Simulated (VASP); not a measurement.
Wanted: the native input for a VASP 6.6.1 run.

```yaml
Task: relaxation of cell and atoms
Functional: PBE
Potentials_or_basis: VASP PAW PBE potentials, release 64 (Ho_3, Au, Cl), 4f in core
Cutoff: 500 eV
k_mesh: 6 × 6 × 2
Occupations: gaussian, width 0.1 eV
Spin: no spin polarisation
Dipole_correction: no
Further_INCAR_settings: ALGO = Normal; EDIFF = 1e-07; IBRION = 2; EDIFFG = -0.04; NSW = 90; ISIF = 3
```

The structure of HoAuCl4 lies in POSCAR:

```
HoAuCl4
1.0
    5.0748288800      0.0000000000      0.0000000000
   -2.5374144400      4.3949307300      0.0000000000
    0.0000000000      0.0000000000      7.6251776000
Ho Au Cl
1 1 4
Direct
    0.0000000000      0.0000000000      0.5000000000
    0.0000000000      0.0000000000      0.0000000000
    0.3333333300      0.6666666700      0.7699642000
    0.3333333300      0.6666666700      0.2300358000
    0.6666666700      0.3333333300      0.2300358000
    0.6666666700      0.3333333300      0.7699642000
```

The cell was generated, and may not be a known phase.

One way to write it, as run:

INCAR

```
SYSTEM = HoAuCl4
  PREC = Accurate
  ENCUT = 500
  EDIFF = 1E-7
  ISMEAR = 0
  SIGMA = 0.1
  LREAL = .FALSE.
  LASPH = .TRUE.
  NELM = 200
  ALGO = Normal
  ISIF = 3
  LWAVE = .FALSE.
  LCHARG = .FALSE.
  GGA = PE
  IBRION = 2
  NSW = 90
  EDIFFG = -0.04
  GGA_COMPAT = .FALSE.
  NELMIN = 4
  LMAXMIX = 6
```

KPOINTS

```
regular mesh
0
G
  6 6 2
  0 0 0
```

Potentials or basis: VASP PAW PBE potentials, release 64 (Ho_3, Au, Cl), 4f in core.

Command:

```bash
$ cat potpaw_PBE.64/Ho_3/POTCAR potpaw_PBE.64/Au/POTCAR potpaw_PBE.64/Cl/POTCAR > POTCAR
$ mpirun -np 1 vasp_std > vasp.out
```

It gave:

```yaml
Relaxed_volume: 21.88 Å³/atom
Relaxed_cell: a = 4.825 Å, b = 4.825 Å, c = 6.510 Å, α = 90.00°, β = 90.00°, γ = 120.00°
Space_group_after_relaxing_to_0.1_Å: P6/mmm (No. 191)
Energy_gained_by_relaxing: 378.1 meV/atom
Ionic_steps: 10
Pressure_after_relaxing: 0.2 GPa
Largest_force_after_relaxing: 0.038 eV/Å
Band_gap_on_the_k_mesh: zero (bands 24 and 25 overlap by 0.37 eV)
```

Caveat: the k points lie up to 0.48 Å⁻¹ apart in the final cell; the volume moved by over 15 % at a fixed basis, so the end points are rough; spin-orbit coupling is left out, which moves the levels of the heavy elements; the 4f electrons are frozen in the core, so they carry no moment and show no levels; the run has no spin polarisation.

Run time: 11 min on 1 thread of Intel(R) Xeon(R) Platinum 8488C (Sapphire Rapids) (shared host), peak memory 0.33 GiB.
